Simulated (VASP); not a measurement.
# NiO2 (R-3m) in VASP: single point with LDA

Aim: the single point of NiO2 with LDA.

All numbers are computed with VASP 6.6.1; they aren't measurements. Logs are shortened: lines on timing, memory, paths and dates and some standing lists are left out, and cuts for length are marked.

**1. The cell of the first run**

The structure is trigonal, space group R-3m (No. 166). Conventional cell: a = 2.811 Å, b = 2.811 Å, c = 14.444 Å, α = 90.00°, β = 90.00°, γ = 120.00°. Ni (site symmetry -3m) has 6 O at 1.88 Å within 2.5 Å. Within 2.5 Å of O (site symmetry 3m) lie 3 Ni at 1.88 Å and 3 O at 2.49 Å.

**2. Single point, LDA**

Input file POSCAR:

```
NiO2
1.0
    1.4053036779      0.8113524567      4.8145016877
   -1.4053036779      0.8113524567      4.8145016877
    0.0000000000     -1.6227049135      4.8145016877
Ni O
1 2
Direct
    0.0000000000      0.0000000000      0.0000000000
    0.6012961353      0.6012961353      0.6012961353
    0.3987038647      0.3987038647      0.3987038647
```

Input file INCAR.step1:

```
ALGO     = Normal         # electronic algorithm
EDIFF    = 1E-6           # SCF threshold, eV
ENCUT    = 520            # plane-wave cutoff, eV
GGA      = CA             # functional
GGA_COMPAT= False        
ISIF     = 2              # what is computed and relaxed
ISMEAR   = 0              # smearing method
LASPH    = True           # aspherical terms in the spheres
LCHARG   = True           # write CHGCAR
LMAXMIX  = 4              # l up to which the mixer works
LORBIT   = 11             # projections on sites
LREAL    = False          # projectors in reciprocal space
LWAVE    = False          # write WAVECAR
NBANDS   = 22             # bands
NEDOS    = 2001           # points of the DOS
NELM     = 120            # most SCF steps
PREC     = Accurate       # precision mode
SIGMA    = 0.02           # smearing width, eV
```

Input file KPOINTS.step1:

```
k-points
0
Gamma
  12 12 12
```

Input file INCAR.step2:

```
ALGO     = Normal         # electronic algorithm
EDIFF    = 1E-6           # SCF threshold, eV
ENCUT    = 520            # plane-wave cutoff, eV
GGA      = CA             # functional
GGA_COMPAT= False        
ICHARG   = 11             # starting density
ISIF     = 2              # what is computed and relaxed
ISMEAR   = -5             # smearing method
LASPH    = True           # aspherical terms in the spheres
LCHARG   = False          # write CHGCAR
LMAXMIX  = 4              # l up to which the mixer works
LORBIT   = 10             # projections on sites
LREAL    = False          # projectors in reciprocal space
LWAVE    = False          # write WAVECAR
NBANDS   = 22             # bands
NEDOS    = 2001           # points of the DOS
NELM     = 120            # most SCF steps
PREC     = Accurate       # precision mode
SIGMA    = 0.02           # smearing width, eV
```

Input file KPOINTS.step2:

```
k-points
0
Gamma
  18 18 18
```

Potentials or basis: VASP PAW LDA potentials, release 64 (Ni_sv_GW, O).

Run with:

```sh
$ cat potpaw_LDA.64/Ni_sv_GW/POTCAR potpaw_LDA.64/O/POTCAR > POTCAR
$ cp INCAR.step1 INCAR
$ cp KPOINTS.step1 KPOINTS
$ mpirun -np 1 vasp_std > vasp.out
$ cp INCAR.step2 INCAR
$ cp KPOINTS.step2 KPOINTS
$ mpirun -np 1 vasp_std > vasp.out
```

OUTCAR:

```text
EDIFF = 1E-6
   ENCUT = 520
   GGA = CA
   ICHARG = 11
   ISIF = 2
   ISMEAR = -5
   LASPH = True
   LORBIT = 10
   LREAL = False
   NELM = 120
   PREC = Accurate

 ion  position               nearest neighbor table
   1  0.000  0.000  0.000-   2 1.88   3 1.88   2 1.88   2 1.88   3 1.88   3 1.88
   2  0.601  0.601  0.601-   1 1.88   1 1.88   1 1.88
   3  0.399  0.399  0.399-   1 1.88   1 1.88   1 1.88

  LATTYP: Found a trigonal (rhomboedric) cell.
 ALAT       =     5.0806099769
 COS(alpha) =     0.8469833647

  Lattice vectors:

 A1 = (   1.4053036779,   0.8113524567,   4.8145016877)
 A2 = (  -1.4053036779,   0.8113524567,   4.8145016877)
 A3 = (   0.0000000000,  -1.6227049135,   4.8145016877)

Analysis of symmetry for initial positions (statically):
=====================================================================
 Subroutine PRICEL returns:
 Original cell was already a primitive cell.

 Routine SETGRP: Setting up the symmetry group for a
 trigonal (rhombohedral) supercell.

 Subroutine GETGRP returns: Found 12 space group operations
 (whereof 12 operations were pure point group operations)
 out of a pool of 12 trial point group operations.

The static configuration has the point symmetry D_3d.

Analysis of symmetry for dynamics (positions and initial velocities):
=====================================================================
 Subroutine PRICEL returns:
 Original cell was already a primitive cell.

 Routine SETGRP: Setting up the symmetry group for a
 trigonal (rhombohedral) supercell.

 Subroutine GETGRP returns: Found 12 space group operations
 (whereof 12 operations were pure point group operations)
 out of a pool of 12 trial point group operations.

The dynamic configuration has the point symmetry D_3d.

 Subroutine INISYM returns: Found 12 space group operations
 (whereof 12 operations are pure point group operations),
 and found     1 'primitive' translations

----------------------------------------------------------------------------------------

                                     Primitive cell

  volume of cell :      32.9369

  direct lattice vectors                    reciprocal lattice vectors
     1.405303678  0.811352457  4.814501688     0.355794984  0.205418330  0.069235272
    -1.405303678  0.811352457  4.814501688    -0.355794984  0.205418330  0.069235272
     0.000000000 -1.622704914  4.814501688     0.000000000 -0.410836660  0.069235272

  length of vectors
     5.080609977  5.080609977  5.080609977     0.416629672  0.416629672  0.416629672

  position of ions in fractional coordinates (direct lattice)
     0.000000000  0.000000000  0.000000000
     0.601296135  0.601296135  0.601296135
     0.398703865  0.398703865  0.398703865

  ion indices of the primitive-cell ions
   primitive index   ion index
                 1           1
                 2           2
                 3           3

----------------------------------------------------------------------------------------

 KPOINTS: k-points

Automatic generation of k-mesh.
 Grid dimensions read from file:
 generate k-points for:   18   18   18

 Generating k-lattice:

  Cartesian coordinates                     Fractional coordinates (reciprocal lattice)
     0.019766388  0.011412129  0.003846404     0.055555556 -0.000000000  0.000000000
    -0.019766388  0.011412129  0.003846404    -0.000000000  0.055555556  0.000000000
     0.000000000 -0.022824259  0.003846404     0.000000000  0.000000000  0.055555556

  Length of vectors
     0.023146093  0.023146093  0.023146093

  Shift w.r.t. Gamma in fractional coordinates (k-lattice)
     0.000000000  0.000000000  0.000000000

 TETIRR: Found   2916 inequivalent tetrahedra from    34992

 Subroutine IBZKPT returns following result:
 ===========================================

 Found    580 irreducible k-points:

 Following reciprocal coordinates:
            Coordinates               Weight
  0.000000  0.000000  0.000000      1.000000
  0.055556  0.000000 -0.000000      6.000000
  0.111111  0.000000 -0.000000      6.000000
  0.166667  0.000000 -0.000000      6.000000
  0.222222  0.000000 -0.000000      6.000000
  0.277778  0.000000 -0.000000      6.000000
[... 16 lines left out ...]
 -0.277778  0.055556  0.000000     12.000000
 -0.222222  0.055556  0.000000     12.000000
 [... further k-points ...]
   k-points           NKPTS =    580   k-points in BZ     NKDIM =    580   number of bands    NBANDS=     22
   number of dos      NEDOS =   2001   number of ions     NIONS =      3
   total plane-waves  NPLWV =  64000
   dimension x,y,z NGX =    40 NGY =   40 NGZ =   40
   dimension x,y,z NGXF=    80 NGYF=   80 NGZF=   80
   ions per type =               1   2
   NGX,Y,Z   is equivalent  to a cutoff of  13.09, 13.09, 13.09 a.u.
   NGXF,Y,Z  is equivalent  to a cutoff of  26.18, 26.18, 26.18 a.u.
 SYSTEM =  unknown system
   PREC   = accura    normal or accurate (medium, high low for compatibility)
   ISTART =      0    job   : 0-new  1-cont  2-samecut
   ICHARG =     11    charge: 1-file 2-atom 10-const
   ISPIN  =      1    spin polarized calculation?
   LNONCOLLINEAR =      F non collinear calculations
   LSORBIT =      F    spin-orbit coupling
   LASPH  =      T    aspherical Exc in radial PAW
   ENCUT  =  520.0 eV  38.22 Ry    6.18 a.u.   9.45  9.45  9.45*2*pi/ulx,y,z
   NELM   =    120;   NELMIN=  2; NELMDL=  0     # of ELM steps
   EDIFF  = 0.1E-05   stopping-criterion for ELM
   LREAL  =      F    real-space projection
   EDIFFG = 0.1E-04   stopping-criterion for IOM
   NSW    =      0    number of steps for IOM
   IBRION =     -1    ionic relax: 0-MD 1-quasi-New 2-CG
   NFREE  =      0    steps in history (QN), initial steepest desc. (CG)
   ISIF   =      2    stress and relaxation
   ISYM   =      2    0-nonsym 1-usesym 2-fastsym
   POTIM  = 0.5000    time-step for ionic-motion
   TEBEG  =    0.0;   TEEND  =   0.0 temperature during run
   PSTRESS=    0.0 pullay stress
   NELECT =      30.0000    total number of electrons
   NUPDOWN=      -1.0000    fix difference up-down
   EMIN   =  10.00;   EMAX   =-10.00  energy-range for DOS
   EFERMI =   0.00;   METHOD = LEGACY
   ISMEAR =    -5;   SIGMA  =   0.02  broadening in eV -4-tet -1-fermi 0-gaus
   EFERMI_NEDOS =   21; number of points for ismear=-14 and -15
   IALGO  =     38    algorithm
   IMIX   =      4    mixing-type and parameters
     AMIX     =   0.40;   BMIX     =  1.00
     AMIX_MAG =   1.60;   BMIX_MAG =  1.00
  volume/ion in A,a.u.               =      10.98        74.09
  Fermi-wavevector in a.u.,A,eV,Ry     =   1.586918  2.998840 34.263668  2.518309
  Thomas-Fermi vector in A             =   2.686155
   LORBIT       =     10    0 simple, 1 ext, 2 COOP (PROOUT), +10 PAW based schemes
   GGA     = CA    functional components
   LHFCALC =     F    Hartree Fock is set to
   AEXX    =    0.0000 exact exchange contribution
   IVDW    =     0    specifies the selected vdW correction
   LEPSILON=     F    determine dielectric tensor
   LRPA    =     F    only Hartree local field effects (RPA)
 non-spin polarized calculation
 Fermi weights with tetrahedron method with Bloechl corrections
  energy-cutoff  :      520.00
  volume of cell :       32.94
 maximum number of plane-waves:       903
 NGX is ok and might be reduce to    40

 number of electron      30.0000012 magnetization

 Free energy of the ion-electron system (eV)
  ---------------------------------------------------
  ext. energy  EPLUGINS =         0.00000000
  ---------------------------------------------------
  free energy    TOTEN  =       -20.98241162 eV

  energy without entropy =      -20.98241162  energy(sigma->0) =      -20.98241162

 E-fermi :   1.4848     XC(G=0): -11.2617

 val. band max:        1.4700080590   @ k =   0.5000   0.5000   0.3889
 cond. band min:       2.2779186752   @ k =   0.3889   0.3889   0.1111
 fundamental gap:      0.8079106162
 Fermi energy:         1.4848466051

 k-point     1 :       0.0000    0.0000    0.0000
  band No.  band energies     occupation
      1    -101.6449      2.00000
      2     -62.6988      2.00000
      3     -62.6988      2.00000
      4     -62.4223      2.00000
      5     -17.9330      2.00000
      6     -15.4283      2.00000
[... 14 lines left out ...]
     21      20.9539      0.00000
     22      20.9541      0.00000

 k-point     2 :       0.0556    0.0000   -0.0000
  band No.  band energies     occupation
      1    -101.6448      2.00000
      2     -62.7003      2.00000
      3     -62.6992      2.00000
      4     -62.4221      2.00000
      5     -17.8913      2.00000
      6     -15.4313      2.00000
[... 14 lines left out ...]
     21      20.6103      0.00000
     22      21.0371      0.00000

 k-point     3 :       0.1111    0.0000   -0.0000
  band No.  band energies     occupation
      1    -101.6445      2.00000
      2     -62.7051      2.00000
      3     -62.7003      2.00000
      4     -62.4215      2.00000
      5     -17.7689      2.00000
      6     -15.4407      2.00000
[... 14 lines left out ...]
     21      19.7905      0.00000
     22      21.3502      0.00000

 k-point     4 :       0.1667    0.0000   -0.0000
  band No.  band energies     occupation
      1    -101.6439      2.00000
      2     -62.7118      2.00000
      3     -62.7019      2.00000
      4     -62.4207      2.00000
      5     -17.5740      2.00000
      6     -15.4576      2.00000
[... 14 lines left out ...]
     21      18.8235      0.00000
     22      20.4832      0.00000

 k-point     5 :       0.2222    0.0000   -0.0000
  band No.  band energies     occupation
      1    -101.6431      2.00000
      2     -62.7198      2.00000
      3     -62.7039      2.00000
      4     -62.4196      2.00000
      5     -17.3200      2.00000
      6     -15.4836      2.00000
[... 417 lines left out ...]
 k-point    22 :      -0.3333    0.0556    0.0000
  band No.  band energies     occupation
      1    -101.6411      2.00000
      2     -62.7402      2.00000
      3     -62.7101      2.00000
      4     -62.4165      2.00000
      5     -16.5529      2.00000
      6     -15.6056      2.00000
[... 14 lines left out ...]
     21      17.1977      0.00000
     22      18.1455      0.00000

 k-point    23 :      -0.2778    0.0556    0.0000
  band No.  band energies     occupation
      1    -101.6418      2.00000
      2     -62.7329      2.00000
      3     -62.7079      2.00000
      4     -62.4176      2.00000
      5     -16.8546      2.00000
      6     -15.5429      2.00000
[... 14 lines left out ...]
     21      16.9938      0.00000
     22      18.3727      0.00000

 k-point    24 :      -0.2222    0.0556    0.0000
  band No.  band energies     occupation
      1    -101.6426      2.00000
      2     -62.7246      2.00000
      3     -62.7057      2.00000
      4     -62.4189      2.00000
      5     -17.1553      2.00000
      6     -15.4985      2.00000
[... 14 lines left out ...]
     21      17.5195      0.00000
     22      18.8841      0.00000

 [... further k-points ...]

------------------------ aborting loop because EDIFF is reached ----------------------------------------

  FORCE on cell =-STRESS in cart. coord.  units (eV):
  Direction    XX          YY          ZZ          XY          YZ          ZX
  --------------------------------------------------------------------------------------
  -------------------------------------------------------------------------------------
  Total       -2.6219354     -2.6219354     -1.9367667      0.0000000      0.0000000      0.0000000
  in kB     -127.5411250   -127.5411250    -94.2118544      0.0000000      0.0000000      0.0000000
  external PRESSURE =    -116.4313681 kB  Pullay stress =       0.0000000 kB

 VOLUME and BASIS-vectors are now :
 -----------------------------------------------------------------------------
  energy-cutoff  :      520.00
  volume of cell :       32.94
      direct lattice vectors                 reciprocal lattice vectors
     1.405303678  0.811352457  4.814501688     0.355794984  0.205418330  0.069235272
    -1.405303678  0.811352457  4.814501688    -0.355794984  0.205418330  0.069235272
     0.000000000 -1.622704914  4.814501688     0.000000000 -0.410836660  0.069235272

 POSITION                                       TOTAL-FORCE (eV/Angst)
 -----------------------------------------------------------------------------------
      0.00000      0.00000      0.00000        -0.000000      0.000000     -0.000000
      0.00000     -0.00000      8.68482         0.000000     -0.000000      0.772408
      0.00000     -0.00000      5.75868         0.000000      0.000000     -0.772408
 -----------------------------------------------------------------------------------
    total drift:                               -0.000000     -0.000000     -0.000000

  FREE ENERGIE OF THE ION-ELECTRON SYSTEM (eV)
  ---------------------------------------------------
  free  energy   TOTEN  =       -20.9824116162 eV

  energy  without entropy=      -20.9824116162  energy(sigma->0) =      -20.98241162

 total charge

# of ion       s       p       d       f       tot
--------------------------------------------------
    1        2.239   6.478   7.652   0.026  16.395
    2        1.581   3.302   0.000   0.000   4.883
    3        1.581   3.302   0.000   0.000   4.883
--------------------------------------------------
tot          5.401  13.082   7.652   0.026  26.162
```

It took 14 min on 1 thread of Intel Xeon Platinum 8259CL at 2.50GHz (Skylake/Cascade Lake), shared host; peak memory 0.58 GiB.

Results:

```yaml
Valence_electrons_inside_the_program's_atomic_spheres: Ni 16.39; O 4.88
```

Caveat: the run has no spin polarisation. Spin polarisation is off, so any magnetic state and its effect on volume and gap are missing.
